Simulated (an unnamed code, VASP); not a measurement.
**Two plane-wave programs on CdS**

```xyz
2
Lattice="0.0000 2.9200 2.9200 2.9200 0.0000 2.9200 2.9200 2.9200 0.0000" Properties=species:S:1:pos:R:3 pbc="T T T"
Cd    0.0000    0.0000    0.0000
S     1.4600    1.4600    1.4600
```

Alike in both runs: task single point; functional PBE; k mesh 8 × 8 × 8; occupations gaussian, width 0.02 eV; no spin polarisation.

|  | VASP | unnamed code |
| --- | --- | --- |
| version | VASP 6.6.1 | unnamed code |
| potentials or method | VASP PAW PBE potentials, release 64 (Cd, S) | scalar-relativistic, plane waves, PAW |
| plane-wave cutoff (eV) | 500 | 420 |
| valence electrons in the cell | 18 | 26 |

The unnamed code gave:

```
gap on the k mesh at the Fermi level (eV) : 1.14
least direct gap on the mesh (eV)         : 1.14
pressure (GPa)                            : 2.6
```

Which values does VASP return?

gap on the k mesh at the Fermi level (eV): 1.14; least direct gap on the mesh (eV): 1.14; pressure (GPa): 3.0.

With one functional, cell and mesh, what is left measures potentials, basis and numerics. VASP's potentials hold 18 valence electrons a cell and the unnamed code's 26, so a difference there can come from the potentials and not from the codes.

How long it took:

- unnamed code: 0.73 s of wall time on 4 threads of an Intel Xeon Platinum 8259CL (Skylake/Cascade Lake), started by `dft run input.yaml --threads 4 --pin off --max-ram 10240MiB --backend cpu --events-out ev --progress --plain --runs-dir out`.

Each time is that of a single run on a shared host, so it is rough. A run may also have computed things that aren't shown. The unnamed code was a development build. These times show the scale of the cost.
